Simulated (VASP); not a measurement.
# Sr (I4/mmm) in VASP: a series of runs

The runs below take Sr through single point, with PBE.

Program: VASP 6.6.1. These are calculated values, not measurements. Logs are shortened: lines on timing, memory, paths and dates and some standing lists are left out, and cuts for length are marked.

## 1. The cell of the first run

Symmetry: I4/mmm, No. 139, tetragonal system. The conventional cell has a = 4.475 Å, b = 4.475 Å, c = 6.571 Å, α = 90.00°, β = 90.00°, γ = 90.00°. Sr (site symmetry 4/mmm) has 12 Sr at 4.47 to 4.56 Å within 5.9 Å.

## 2. Single point, PBE (strain +0.040 along x and y, +0.080 along z)

Contents of INCAR:

```
SYSTEM = Sr
  ALGO = Fast
  EDIFF = 1E-7
  ENCUT = 520
  GGA = PE
  ISIF = 2
  ISMEAR = 0
  LASPH = .True.
  LCHARG = .False.
  LREAL = .False.
  LWAVE = .False.
  NBANDS = 11
  NELM = 100
  PREC = Accurate
  SIGMA = 0.15
```

Contents of KPOINTS:

```
k-points
0
Gamma
  14 14 14
  0 0 0
```

Contents of POSCAR:

```
Sr
1.0
    0.0000000000      3.1640440000      3.2857380000
    3.1640440000      0.0000000000      3.2857380000
    3.1640440000      3.1640440000      0.0000000000
Sr
1
Direct
    0.0000000000      0.0000000000      0.0000000000
```

Potentials or basis: VASP PAW PBE potentials, release 64 (Sr_sv).

On the command line:

```sh
$ cat potpaw_PBE.64/Sr_sv/POTCAR > POTCAR
$ mpirun -np 1 vasp_std > vasp.out
```

OUTCAR:

```text
SYSTEM = Sr
   EDIFF = 1E-7
   ENCUT = 520
   GGA = PE
   ISIF = 2
   ISMEAR = 0
   LASPH = .True.
   LREAL = .False.
   NELM = 100
   PREC = Accurate

 ion  position               nearest neighbor table
   1  0.000  0.000  0.000-

  LATTYP: Found a body centered tetragonal cell.
 ALAT       =     4.4746339367
 C/A-ratio  =     1.4686063917

  Lattice vectors:

 A1 = (  -3.1640440000,   0.0000000000,   3.2857380000)
 A2 = (   3.1640440000,   0.0000000000,   3.2857380000)
 A3 = (   0.0000000000,   3.1640440000,  -3.2857380000)

Analysis of symmetry for initial positions (statically):
=====================================================================
 Subroutine PRICEL returns:
 Original cell was already a primitive cell.

 Routine SETGRP: Setting up the symmetry group for a
 body centered tetragonal supercell.

 Subroutine GETGRP returns: Found 16 space group operations
 (whereof 16 operations were pure point group operations)
 out of a pool of 16 trial point group operations.

The static configuration has the point symmetry D_4h.

Analysis of symmetry for dynamics (positions and initial velocities):
=====================================================================
 Subroutine PRICEL returns:
 Original cell was already a primitive cell.

 Routine SETGRP: Setting up the symmetry group for a
 body centered tetragonal supercell.

 Subroutine GETGRP returns: Found 16 space group operations
 (whereof 16 operations were pure point group operations)
 out of a pool of 16 trial point group operations.

The dynamic configuration has the point symmetry D_4h.

 Subroutine INISYM returns: Found 16 space group operations
 (whereof 16 operations are pure point group operations),
 and found     1 'primitive' translations

----------------------------------------------------------------------------------------

                                     Primitive cell

  volume of cell :      65.7882

  direct lattice vectors                    reciprocal lattice vectors
     0.000000000  3.164044000  3.285738000    -0.158025615  0.158025615  0.152172815
     3.164044000  0.000000000  3.285738000     0.158025615 -0.158025615  0.152172815
     3.164044000  3.164044000  0.000000000     0.158025615  0.158025615 -0.152172815

  length of vectors
     4.561496316  4.561496316  4.474633937     0.270371514  0.270371514  0.270371514

  position of ions in fractional coordinates (direct lattice)
     0.000000000  0.000000000  0.000000000

  ion indices of the primitive-cell ions
   primitive index   ion index
                 1           1

----------------------------------------------------------------------------------------

 KPOINTS: k-points

Automatic generation of k-mesh.
 Grid dimensions read from file:
 generate k-points for:   14   14   14

 Generating k-lattice:

  Cartesian coordinates                     Fractional coordinates (reciprocal lattice)
    -0.011287544  0.011287544  0.010869487     0.071428571 -0.000000000  0.000000000
     0.011287544 -0.011287544  0.010869487    -0.000000000  0.071428571  0.000000000
     0.011287544  0.011287544 -0.010869487     0.000000000  0.000000000  0.071428571

  Length of vectors
     0.019312251  0.019312251  0.019312251

  Shift w.r.t. Gamma in fractional coordinates (k-lattice)
     0.000000000  0.000000000  0.000000000

 Subroutine IBZKPT returns following result:
 ===========================================

 Found    244 irreducible k-points:

 Following reciprocal coordinates:
            Coordinates               Weight
  0.000000  0.000000  0.000000      1.000000
  0.071429  0.000000  0.000000      8.000000
  0.142857 -0.000000  0.000000      8.000000
  0.214286 -0.000000  0.000000      8.000000
  0.285714  0.000000  0.000000      8.000000
  0.357143 -0.000000  0.000000      8.000000
[... 16 lines left out ...]
  0.214286  0.142857  0.000000      8.000000
  0.285714  0.142857  0.000000      8.000000
 [... further k-points ...]
   k-points           NKPTS =    244   k-points in BZ     NKDIM =    244   number of bands    NBANDS=     11
   number of dos      NEDOS =    301   number of ions     NIONS =      1
   total plane-waves  NPLWV =  46656
   dimension x,y,z NGX =    36 NGY =   36 NGZ =   36
   dimension x,y,z NGXF=    72 NGYF=   72 NGZF=   72
   ions per type =               1
   NGX,Y,Z   is equivalent  to a cutoff of  13.12, 13.12, 13.38 a.u.
   NGXF,Y,Z  is equivalent  to a cutoff of  26.24, 26.24, 26.75 a.u.
 SYSTEM =  Sr
   PREC   = accura    normal or accurate (medium, high low for compatibility)
   ISTART =      0    job   : 0-new  1-cont  2-samecut
   ICHARG =      2    charge: 1-file 2-atom 10-const
   ISPIN  =      1    spin polarized calculation?
   LNONCOLLINEAR =      F non collinear calculations
   LSORBIT =      F    spin-orbit coupling
   LASPH  =      T    aspherical Exc in radial PAW
   ENCUT  =  520.0 eV  38.22 Ry    6.18 a.u.   8.48  8.48  8.32*2*pi/ulx,y,z
   NELM   =    100;   NELMIN=  2; NELMDL= -5     # of ELM steps
   EDIFF  = 0.1E-06   stopping-criterion for ELM
   LREAL  =      F    real-space projection
   EDIFFG = 0.1E-05   stopping-criterion for IOM
   NSW    =      0    number of steps for IOM
   IBRION =     -1    ionic relax: 0-MD 1-quasi-New 2-CG
   NFREE  =      0    steps in history (QN), initial steepest desc. (CG)
   ISIF   =      2    stress and relaxation
   ISYM   =      2    0-nonsym 1-usesym 2-fastsym
   POTIM  = 0.5000    time-step for ionic-motion
   TEBEG  =    0.0;   TEEND  =   0.0 temperature during run
   PSTRESS=    0.0 pullay stress
   NELECT =      10.0000    total number of electrons
   NUPDOWN=      -1.0000    fix difference up-down
   EMIN   =  10.00;   EMAX   =-10.00  energy-range for DOS
   EFERMI =   0.00;   METHOD = LEGACY
   ISMEAR =     0;   SIGMA  =   0.15  broadening in eV -4-tet -1-fermi 0-gaus
   EFERMI_NEDOS =   21; number of points for ismear=-14 and -15
   IALGO  =     68    algorithm
   IMIX   =      4    mixing-type and parameters
     AMIX     =   0.40;   BMIX     =  1.00
     AMIX_MAG =   1.60;   BMIX_MAG =  1.00
  volume/ion in A,a.u.               =      65.79       443.96
  Fermi-wavevector in a.u.,A,eV,Ry     =   0.873693  1.651040 10.385863  0.763339
  Thomas-Fermi vector in A             =   1.993119
   LORBIT       =      0    0 simple, 1 ext, 2 COOP (PROOUT), +10 PAW based schemes
   GGA     = PE    functional components
   LHFCALC =     F    Hartree Fock is set to
   AEXX    =    0.0000 exact exchange contribution
   IVDW    =     0    specifies the selected vdW correction
   LEPSILON=     F    determine dielectric tensor
   LRPA    =     F    only Hartree local field effects (RPA)
 non-spin polarized calculation
 RMM-DIIS sequential band-by-band and
 Gauss-broadening in eV      SIGMA  =   0.15
  energy-cutoff  :      520.00
  volume of cell :       65.79
 maximum number of plane-waves:      1817
 NGX is ok and might be reduce to    36

 number of electron      10.0000000 magnetization

 Free energy of the ion-electron system (eV)
  ---------------------------------------------------
  ext. energy  EPLUGINS =         0.00000000
  ---------------------------------------------------
  free energy    TOTEN  =        -1.58429059 eV

  energy without entropy =       -1.56736879  energy(sigma->0) =       -1.57582969

 E-fermi :   0.9899     XC(G=0):  -6.8305

 val. band max:        0.9895131387   @ k =  -0.3571   0.1429   0.2857
 cond. band min:       0.9907186060   @ k =  -0.4286   0.0000   0.1429
 fundamental gap:      0.0012054673
 Fermi energy:         0.9899116760

 k-point     1 :       0.0000    0.0000    0.0000
  band No.  band energies     occupation
      1     -35.9741      2.00000
      2     -17.8808      2.00000
      3     -17.8791      2.00000
      4     -17.8791      2.00000
      5      -2.3524      2.00000
      6       3.0419      0.00000
      7       3.2169      0.00000
      8       3.2169      0.00000
      9       4.2156      0.00000
     10       4.4843      0.00000
     11       7.5939      0.00000

 k-point     2 :       0.0714    0.0000    0.0000
  band No.  band energies     occupation
      1     -35.9738      2.00000
      2     -17.8847      2.00000
      3     -17.8810      2.00000
      4     -17.8796      2.00000
      5      -2.2826      2.00000
      6       3.0049      0.00000
      7       3.1752      0.00000
      8       3.2508      0.00000
      9       4.1810      0.00000
     10       4.4369      0.00000
     11       7.7707      0.00000

 k-point     3 :       0.1429   -0.0000    0.0000
  band No.  band energies     occupation
      1     -35.9730      2.00000
      2     -17.8987      2.00000
      3     -17.8835      2.00000
      4     -17.8812      2.00000
      5      -2.0772      2.00000
      6       2.7615      0.00000
      7       3.2027      0.00000
      8       3.3317      0.00000
      9       4.1272      0.00000
     10       4.3404      0.00000
     11       8.0052      0.00000

 k-point     4 :       0.2143   -0.0000    0.0000
  band No.  band energies     occupation
      1     -35.9719      2.00000
      2     -17.9189      2.00000
      3     -17.8869      2.00000
      4     -17.8835      2.00000
      5      -1.7472      2.00000
      6       2.3986      0.00000
      7       3.2157      0.00000
      8       3.3876      0.00000
      9       4.1790      0.00000
     10       4.3158      0.00000
     11       7.3195      0.00000
[... 239 lines left out ...]
 k-point    22 :       0.1429    0.1429    0.0000
  band No.  band energies     occupation
      1     -35.9728      2.00000
      2     -17.8986      2.00000
      3     -17.8853      2.00000
      4     -17.8853      2.00000
      5      -2.0040      2.00000
      6       2.6375      0.00000
      7       3.3959      0.00000
      8       3.3959      0.00000
      9       3.6444      0.00000
     10       4.6053      0.00000
     11       8.4263      0.00000

 k-point    23 :       0.2143    0.1429    0.0000
  band No.  band energies     occupation
      1     -35.9720      2.00000
      2     -17.9107      2.00000
      3     -17.8885      2.00000
      4     -17.8883      2.00000
      5      -1.7693      2.00000
      6       2.4370      0.00000
      7       3.2644      0.00000
      8       3.4892      0.00000
      9       3.6452      0.00000
     10       4.6522      0.00000
     11       8.1894      0.00000

 k-point    24 :       0.2857    0.1429    0.0000
  band No.  band energies     occupation
      1     -35.9709      2.00000
      2     -17.9277      2.00000
      3     -17.8930      2.00000
      4     -17.8913      2.00000
      5      -1.4166      2.00000
      6       2.1766      0.00000
      7       2.9777      0.00000
      8       3.5367      0.00000
      9       3.9083      0.00000
     10       4.7453      0.00000
     11       7.3559      0.00000

 [... further k-points ...]
[... 5 lines left out ...]
  --------------------------------------------------------------------------------------
  -------------------------------------------------------------------------------------
  Total       -0.6159062     -0.6159062     -0.7039781      0.0000000      0.0000000      0.0000000
  in kB      -14.9995134    -14.9995134    -17.1443806      0.0000000      0.0000000      0.0000000
  external PRESSURE =     -15.7144691 kB  Pullay stress =       0.0000000 kB

 VOLUME and BASIS-vectors are now :
 -----------------------------------------------------------------------------
  energy-cutoff  :      520.00
  volume of cell :       65.79
      direct lattice vectors                 reciprocal lattice vectors
     0.000000000  3.164044000  3.285738000    -0.158025615  0.158025615  0.152172815
     3.164044000  0.000000000  3.285738000     0.158025615 -0.158025615  0.152172815
     3.164044000  3.164044000  0.000000000     0.158025615  0.158025615 -0.152172815

 POSITION                                       TOTAL-FORCE (eV/Angst)
 -----------------------------------------------------------------------------------
      0.00000      0.00000      0.00000         0.000000      0.000000      0.000000
 -----------------------------------------------------------------------------------
    total drift:                               -0.000000     -0.000000     -0.000000

  FREE ENERGIE OF THE ION-ELECTRON SYSTEM (eV)
  ---------------------------------------------------
  free  energy   TOTEN  =        -1.5842905925 eV

  energy  without entropy=       -1.5673687935  energy(sigma->0) =       -1.57582969
```

It took 11 min on 1 thread of Intel Xeon 8259CL, shared host; peak memory 0.31 GiB.

Results:

* Free energy: -1.5843 eV
* Pressure: -1.6 GPa
* Band gap on the k mesh: zero (bands 5 and 6 overlap by 0.24 eV)

Caveat: the cell differs from its parent crystal (strain +0.040 along x and y, +0.080 along z).

## 3. Single point, PBE (strain -0.080 along x and y, -0.040 along z)

Contents of INCAR:

```
SYSTEM = Sr
PREC = Accurate
ENCUT = 520
EDIFF = 1E-6
ISMEAR = 0
SIGMA = 0.15
LREAL = .FALSE.
LASPH = .TRUE.
NELM = 80
ALGO = Normal
ISIF = 2
LWAVE = .FALSE.
LCHARG = .FALSE.
GGA = PE
NBANDS = 11
```

Contents of KPOINTS:

```
regular mesh
0
G
  14 14 14
  0 0 0
```

Contents of POSCAR:

```
Sr
1.0
    0.0000000000      2.7989620000      2.9206560000
    2.7989620000      0.0000000000      2.9206560000
    2.7989620000      2.7989620000      0.0000000000
Sr
1
Direct
    0.0000000000      0.0000000000      0.0000000000
```

Potentials or basis: VASP PAW PBE potentials, release 64 (Sr_sv).

On the command line:

```sh
$ cat potpaw_PBE.64/Sr_sv/POTCAR > POTCAR
$ mpirun -np 1 vasp_std > vasp.out
```

It took 3.7 min on 1 thread of Intel Xeon 8259CL, shared host; peak memory 0.23 GiB.

It converged, with:

```yaml
Free_energy: -1.5718 eV
Pressure: 2.9 GPa
```

Stress tensor (GPa, compression positive):
```
2.98 0.00 0.00
0.00 2.98 0.00
0.00 0.00 2.72
```

Levels at points of the mesh, in eV from the Fermi level:
```csv
k point,band 3,band 4,band 5,band 6,band 7,band 8
"(0.00, 0.00, 0.00)",-18.14,-18.14,-3.93,2.35,2.61,2.61
"(0.50, 0.00, 0.00)",-18.20,-18.17,-1.24,0.35,2.16,2.49
"(0.50, 0.50, 0.00)",-18.25,-18.25,-0.95,0.23,1.25,5.63
"(0.50, 0.00, 0.50)",-18.29,-18.27,-0.87,0.11,1.68,5.54
```

Caveat: the cell differs from its parent crystal (strain -0.080 along x and y, -0.040 along z).
